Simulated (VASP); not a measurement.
# LiSe (C2) in VASP: relaxation of cell and atoms with PBE+D3(BJ)

Aim: the relaxation of cell and atoms of LiSe with PBE+D3(BJ).

Everything below comes from runs of VASP 6.6.1. Logs are shortened: lines on timing, memory, paths and dates and some standing lists are left out, and cuts for length are marked.

### Step 1. The cell of the first run

The typed cell holds 6 atoms: a = 3.700 Å, b = 4.299 Å, c = 7.107 Å, α = 102.10°, β = 90.00°, γ = 115.49°.

### Step 2. Relaxation of cell and atoms, PBE+D3(BJ)

INCAR

```
PREC = Accurate ; ENCUT = 600
EDIFF = 1E-7 ; ISMEAR = 0
SIGMA = 0.1 ; LREAL = F
LASPH = T ; NELM = 100
ALGO = Normal ; ISIF = 3
LWAVE = F ; LCHARG = F
GGA = PE ; IVDW = 12
IBRION = 2 ; NSW = 90
EDIFFG = -0.025
```

KPOINTS

```
Automatic mesh
0
Gamma
  10 10 4
```

POSCAR

```
LiSe
1.0
    3.7002748249      0.0000000000      0.0000000000
   -1.8501374124      3.8410110675     -0.5516222143
    0.0000000000     -0.6514585226      7.0766105788
Se Li
3 3
Direct
    0.2999538323     -0.0667707133      0.3648272160
    0.9665315996      0.2664791709      0.6981941493
    0.6332817154      0.5999794026      0.0314602827
   -0.0334010707      0.2665975860      0.1981001612
    0.6332306300      0.5998609875      0.5315542708
    0.3000911537     -0.0667707133      0.8648272160
```

Potentials or basis: VASP PAW PBE potentials, release 64 (Se, Li_sv).

Started as:

```sh
cat potpaw_PBE.64/Se/POTCAR potpaw_PBE.64/Li_sv/POTCAR > POTCAR
mpirun -np 1 vasp_std > vasp.out
```

OUTCAR:

```text
PREC = Accurate
   ENCUT = 600
   EDIFF = 1E-7
   ISMEAR = 0
   LREAL = F
   LASPH = T
   NELM = 100
   ISIF = 3
   GGA = PE
   IVDW = 12
   IBRION = 2
   NSW = 90
   EDIFFG = -0.025
 IVDW          = 12

 ion  position               nearest neighbor table
   1  0.300  0.933  0.365-   4 2.58   5 2.58   5 2.69   4 2.69   5 2.69   4 2.69
   2  0.967  0.266  0.698-   5 2.58   6 2.58   6 2.68   5 2.69   5 2.69   6 2.69
   3  0.633  0.600  0.031-   4 2.58   6 2.58   6 2.68   4 2.69   4 2.69   6 2.69
   4  0.967  0.267  0.198-   3 2.58   1 2.58   3 2.69   3 2.69   1 2.69   1 2.69
   5  0.633  0.600  0.532-   2 2.58   1 2.58   2 2.69   2 2.69   1 2.69   1 2.69
   6  0.300  0.933  0.865-   2 2.58   3 2.58   3 2.68   2 2.68   3 2.69   2 2.69

  LATTYP: Found a base centered monoclinic cell.
 ALAT       =     7.7608383794
 B/A-ratio  =     0.4767880278
 C/A-ratio  =     0.9156914432
 COS(beta)  =    -0.2322961546

  Lattice vectors:

 A1 = (   1.8501374125,   3.8410110675,  -0.5516222143)
 A2 = (  -1.8501374124,   3.8410110675,  -0.5516222143)
 A3 = (   0.0000000000,  -0.6514585226,   7.0766105788)

Analysis of symmetry for initial positions (statically):
=====================================================================
 Subroutine PRICEL returns:
 Original cell was already a primitive cell.

 Routine SETGRP: Setting up the symmetry group for a
 base centered monoclinic supercell.

 Subroutine GETGRP returns: Found  2 space group operations
 (whereof  1 operations were pure point group operations)
 out of a pool of  4 trial point group operations.

The static configuration has the point symmetry C_1 .
 The point group associated with its full space group is C_2 .

Analysis of symmetry for dynamics (positions and initial velocities):
=====================================================================
 Subroutine PRICEL returns:
 Original cell was already a primitive cell.

 Routine SETGRP: Setting up the symmetry group for a
 base centered monoclinic supercell.

 Subroutine GETGRP returns: Found  2 space group operations
 (whereof  1 operations were pure point group operations)
 out of a pool of  4 trial point group operations.

The dynamic configuration has the point symmetry C_1 .
 The point group associated with its full space group is C_2 .

 Subroutine INISYM returns: Found  2 space group operations
 (whereof  1 operations are pure point group operations),
 and found     1 'primitive' translations

----------------------------------------------------------------------------------------

                                     Primitive cell

  volume of cell :      99.2487

  direct lattice vectors                    reciprocal lattice vectors
     3.700274825  0.000000000  0.000000000     0.270250197  0.131918121  0.012144117
    -1.850137412  3.841011068 -0.551622214     0.000000000  0.263836243  0.024288233
     0.000000000 -0.651458523  7.076610579     0.000000000  0.020566051  0.143203857

  length of vectors
     3.700274825  4.298913995  7.106533296     0.300973486  0.264951847  0.144673104

  position of ions in fractional coordinates (direct lattice)
     0.299953832  0.933229287  0.364827216
     0.966531600  0.266479171  0.698194149
     0.633281715  0.599979403  0.031460283
     0.966598929  0.266597586  0.198100161
     0.633230630  0.599860988  0.531554271
     0.300091154  0.933229287  0.864827216

  ion indices of the primitive-cell ions
   primitive index   ion index
                 1           1
                 2           2
                 3           3
                 4           4
                 5           5
                 6           6

----------------------------------------------------------------------------------------

 KPOINTS: Automatic mesh

Automatic generation of k-mesh.
 Grid dimensions read from file:
 generate k-points for:   10   10    4

 Generating k-lattice:

  Cartesian coordinates                     Fractional coordinates (reciprocal lattice)
     0.027025020  0.013191812  0.001214412     0.100000000  0.000000000  0.000000000
     0.000000000  0.026383624  0.002428823     0.000000000  0.100000000  0.000000000
     0.000000000  0.005141513  0.035800964     0.000000000  0.000000000  0.250000000

  Length of vectors
     0.030097349  0.026495185  0.036168276

  Shift w.r.t. Gamma in fractional coordinates (k-lattice)
     0.000000000  0.000000000  0.000000000

 Subroutine IBZKPT returns following result:
 ===========================================

 Found    117 irreducible k-points:

 Following reciprocal coordinates:
            Coordinates               Weight
  0.000000  0.000000  0.000000      1.000000
  0.100000 -0.000000  0.000000      4.000000
  0.200000 -0.000000  0.000000      4.000000
  0.300000 -0.000000  0.000000      4.000000
  0.400000 -0.000000  0.000000      4.000000
  0.500000 -0.000000  0.000000      2.000000
[... 16 lines left out ...]
  0.000000  0.300000  0.000000      2.000000
  0.100000  0.300000  0.000000      4.000000
 [... further k-points ...]
   k-points           NKPTS =    117   k-points in BZ     NKDIM =    117   number of bands    NBANDS=     17
   number of dos      NEDOS =    301   number of ions     NIONS =      6
   total plane-waves  NPLWV =  64800
   dimension x,y,z NGX =    30 NGY =   36 NGZ =   60
   dimension x,y,z NGXF=    60 NGYF=   72 NGZF=  120
   ions per type =               3   3
   NGX,Y,Z   is equivalent  to a cutoff of  13.48, 13.92, 14.04 a.u.
   NGXF,Y,Z  is equivalent  to a cutoff of  26.96, 27.84, 28.07 a.u.
 SYSTEM =  unknown system
   PREC   = accura    normal or accurate (medium, high low for compatibility)
   ISTART =      0    job   : 0-new  1-cont  2-samecut
   ICHARG =      2    charge: 1-file 2-atom 10-const
   ISPIN  =      1    spin polarized calculation?
   LNONCOLLINEAR =      F non collinear calculations
   LSORBIT =      F    spin-orbit coupling
   LASPH  =      T    aspherical Exc in radial PAW
   ENCUT  =  600.0 eV  44.10 Ry    6.64 a.u.   7.39  8.59 14.19*2*pi/ulx,y,z
   NELM   =    100;   NELMIN=  2; NELMDL= -5     # of ELM steps
   EDIFF  = 0.1E-06   stopping-criterion for ELM
   LREAL  =      F    real-space projection
   EDIFFG = -.3E-01   stopping-criterion for IOM
   NSW    =     90    number of steps for IOM
   IBRION =      2    ionic relax: 0-MD 1-quasi-New 2-CG
   NFREE  =      1    steps in history (QN), initial steepest desc. (CG)
   ISIF   =      3    stress and relaxation
   ISYM   =      2    0-nonsym 1-usesym 2-fastsym
   POTIM  = 0.5000    time-step for ionic-motion
   TEBEG  =    0.0;   TEEND  =   0.0 temperature during run
   PSTRESS=    0.0 pullay stress
   NELECT =      27.0000    total number of electrons
   NUPDOWN=      -1.0000    fix difference up-down
   EMIN   =  10.00;   EMAX   =-10.00  energy-range for DOS
   EFERMI =   0.00;   METHOD = LEGACY
   ISMEAR =     0;   SIGMA  =   0.10  broadening in eV -4-tet -1-fermi 0-gaus
   EFERMI_NEDOS =   21; number of points for ismear=-14 and -15
   IALGO  =     38    algorithm
   IMIX   =      4    mixing-type and parameters
     AMIX     =   0.40;   BMIX     =  1.00
     AMIX_MAG =   1.60;   BMIX_MAG =  1.00
  volume/ion in A,a.u.               =      16.54       111.63
  Fermi-wavevector in a.u.,A,eV,Ry     =   1.060770  2.004564 15.309718  1.125233
  Thomas-Fermi vector in A             =   2.196162
   LORBIT       =      0    0 simple, 1 ext, 2 COOP (PROOUT), +10 PAW based schemes
   GGA     = PE    functional components
   LHFCALC =     F    Hartree Fock is set to
   AEXX    =    0.0000 exact exchange contribution
   IVDW    =    12    specifies the selected vdW correction
   LEPSILON=     F    determine dielectric tensor
   LRPA    =     F    only Hartree local field effects (RPA)
 conjugate gradient relaxation of ions
 non-spin polarized calculation
 Gauss-broadening in eV      SIGMA  =   0.10
  energy-cutoff  :      600.00
  volume of cell :       99.25
 maximum number of plane-waves:      3344
 NGX is ok and might be reduce to    30

 number of electron      26.9999993 magnetization

 Free energy of the ion-electron system (eV)
  ---------------------------------------------------
  ext. energy  EPLUGINS =         0.00000000
  ---------------------------------------------------
  free energy    TOTEN  =       -20.84693297 eV

  energy without entropy =      -20.84007128  energy(sigma->0) =      -20.84350213

 E-fermi :   4.0597     XC(G=0):  -9.5129

 val. band max:        4.0548123547   @ k =   0.4000   0.5000   0.2500
 cond. band min:       4.0700225929   @ k =   0.1000   0.1000   0.5000
 fundamental gap:      0.0152102383
 Fermi energy:         4.0597281446

 k-point     1 :       0.0000    0.0000    0.0000
  band No.  band energies     occupation
      1     -42.0188      2.00000
      2     -42.0084      2.00000
      3     -42.0084      2.00000
      4     -10.3313      2.00000
      5      -8.3872      2.00000
      6      -8.3868      2.00000
[... 9 lines left out ...]
     16       7.1433      0.00000
     17       7.8088      0.00000

 k-point     2 :       0.1000   -0.0000    0.0000
  band No.  band energies     occupation
      1     -42.0184      2.00000
      2     -42.0090      2.00000
      3     -42.0080      2.00000
      4     -10.2507      2.00000
      5      -8.4710      2.00000
      6      -8.2504      2.00000
[... 9 lines left out ...]
     16       7.3221      0.00000
     17       7.8512      0.00000

 k-point     3 :       0.2000   -0.0000    0.0000
  band No.  band energies     occupation
      1     -42.0170      2.00000
      2     -42.0097      2.00000
      3     -42.0079      2.00000
      4     -10.0152      2.00000
      5      -8.4823      2.00000
      6      -8.1242      2.00000
[... 9 lines left out ...]
     16       7.7826      0.00000
     17       8.2281      0.00000

 k-point     4 :       0.3000   -0.0000    0.0000
  band No.  band energies     occupation
      1     -42.0152      2.00000
      2     -42.0102      2.00000
      3     -42.0083      2.00000
      4      -9.6445      2.00000
      5      -8.4360      2.00000
      6      -8.1122      2.00000
[... 9 lines left out ...]
     16       7.6628      0.00000
     17       8.3942      0.00000

 k-point     5 :       0.4000   -0.0000    0.0000
  band No.  band energies     occupation
      1     -42.0130      2.00000
      2     -42.0106      2.00000
      3     -42.0094      2.00000
      4      -9.1803      2.00000
      5      -8.3737      2.00000
      6      -8.3063      2.00000
[... 9 lines left out ...]
     16       7.3708      0.00000
     17       8.3966      0.00000

 k-point     6 :       0.5000   -0.0000    0.0000
  band No.  band energies     occupation
      1     -42.0110      2.00000
      2     -42.0110      2.00000
      3     -42.0107      2.00000
      4      -8.6975      2.00000
      5      -8.6967      2.00000
      6      -8.3452      2.00000
[... 9 lines left out ...]
     16       7.2675      0.00000
     17       8.5530      0.00000
[... 281 lines left out ...]
 k-point    21 :       0.5000    0.2000    0.0000
  band No.  band energies     occupation
      1     -42.0112      2.00000
      2     -42.0109      2.00000
      3     -42.0108      2.00000
      4      -8.7947      2.00000
      5      -8.5169      2.00000
      6      -8.4297      2.00000
[... 9 lines left out ...]
     16       8.1280      0.00000
     17       8.2709      0.00000

 k-point    22 :      -0.4000    0.2000   -0.0000
  band No.  band energies     occupation
      1     -42.0134      2.00000
      2     -42.0099      2.00000
      3     -42.0099      2.00000
      4      -9.2885      2.00000
      5      -8.3089      2.00000
      6      -8.3089      2.00000
[... 9 lines left out ...]
     16       7.9314      0.00000
     17       8.0787      0.00000

 k-point    23 :       0.0000    0.3000    0.0000
  band No.  band energies     occupation
      1     -42.0171      2.00000
      2     -42.0121      2.00000
      3     -42.0057      2.00000
      4     -10.0010      2.00000
      5      -9.0404      2.00000
      6      -7.6197      2.00000
[... 9 lines left out ...]
     16       8.1948      0.00000
     17       9.4968      0.00000

 k-point    24 :       0.1000    0.3000    0.0000
  band No.  band energies     occupation
      1     -42.0162      2.00000
      2     -42.0126      2.00000
      3     -42.0056      2.00000
      4      -9.8274      2.00000
      5      -9.1014      2.00000
      6      -7.5499      2.00000
[... 9 lines left out ...]
     16       8.6231      0.00000
     17       9.5897      0.00000

 [... further k-points ...]

------------------------ aborting loop because EDIFF is reached ----------------------------------------

 Edisp (eV)   -2.02729

 E8    (eV) :    -0.8366

  FORCE on cell =-STRESS in cart. coord.  units (eV):
  Direction    XX          YY          ZZ          XY          YZ          ZX
  --------------------------------------------------------------------------------------
  -------------------------------------------------------------------------------------
  Total      -0.07714    -0.12721     0.10928    -0.00000     0.02711     0.00000
  in kB      -1.24535    -2.05359     1.76405    -0.00000     0.43758     0.00000
  external pressure =       -0.51 kB  Pullay stress =        0.00 kB

 VOLUME and BASIS-vectors are now :
 -----------------------------------------------------------------------------
  energy-cutoff  :      600.00
  volume of cell :       99.25
      direct lattice vectors                 reciprocal lattice vectors
     3.700274825  0.000000000  0.000000000     0.270250197  0.131918121  0.012144117
    -1.850137412  3.841011068 -0.551622214     0.000000000  0.263836243  0.024288233
     0.000000000 -0.651458523  7.076610579     0.000000000  0.020566051  0.143203857

 POSITION                                       TOTAL-FORCE (eV/Angst)
 -----------------------------------------------------------------------------------
     -0.61669      3.34687      2.06695        -0.000163      0.000000     -0.000000
      3.08341      0.56870      4.79385         0.000372      0.001781     -0.001684
      1.23327      2.28403     -0.10833         0.000372     -0.001781      0.001684
      3.08344      0.89495      1.25482         0.000210      0.000371      0.000635
      1.23330      1.95779      3.43071         0.000210     -0.000371     -0.000635
     -0.61618      3.02114      5.60526        -0.001000      0.000000      0.000000
 -----------------------------------------------------------------------------------
    total drift:                               -0.000096      0.000017      0.000004

  FREE ENERGIE OF THE ION-ELECTRON SYSTEM (eV)
  ---------------------------------------------------
  free  energy   TOTEN  =       -22.8742240894 eV

  energy  without entropy=      -22.8673624001  energy(sigma->0) =      -22.87079324

 reached required accuracy - stopping structural energy minimisation
```

Run time: 2.2 min. Hardware: 1 thread of AMD EPYC 9R45 (Zen 5), shared host; peak memory 0.36 GiB.

What came out:

```yaml
Free_energy: -22.8742 eV
Pressure_after_relaxing: -0.1 GPa
Band_gap_on_the_k_mesh: zero (an odd number of electrons rules out a gap without spin polarisation)
Dispersion_energy_per_atom: -0.338 eV
```

Forces in eV/Å, atoms in the order of the input:
```
Se   0.000  0.000  0.000
Se   0.000  0.002 -0.002
Se   0.000 -0.002  0.002
Li   0.000  0.000  0.001
Li   0.000  0.000 -0.001
Li  -0.001  0.000  0.000
```

Stress tensor (GPa, compression positive):
```
-0.12  0.00  0.00
 0.00 -0.21  0.04
 0.00  0.04  0.18
```

Final structure:
```xyz
6
Lattice="3.7003 0.0000 0.0000 -1.8501 3.8410 -0.5516 0.0000 -0.6515 7.0766" Properties=species:S:1:pos:R:3 pbc="T T T"
Se   -0.6167    3.3469    2.0670
Se    3.0834    0.5687    4.7939
Se    1.2333    2.2840   -0.1083
Li    3.0834    0.8949    1.2548
Li    1.2333    1.9578    3.4307
Li   -0.6162    3.0211    5.6053
```

Caveat: the cutoff is under 1.25 times the usual one of these potentials, so pressure, stress and relaxed cells hold a basis-set (Pulay) error; an odd number of electrons without spin polarisation forces a metal; a magnetic or distorted state may lie lower.
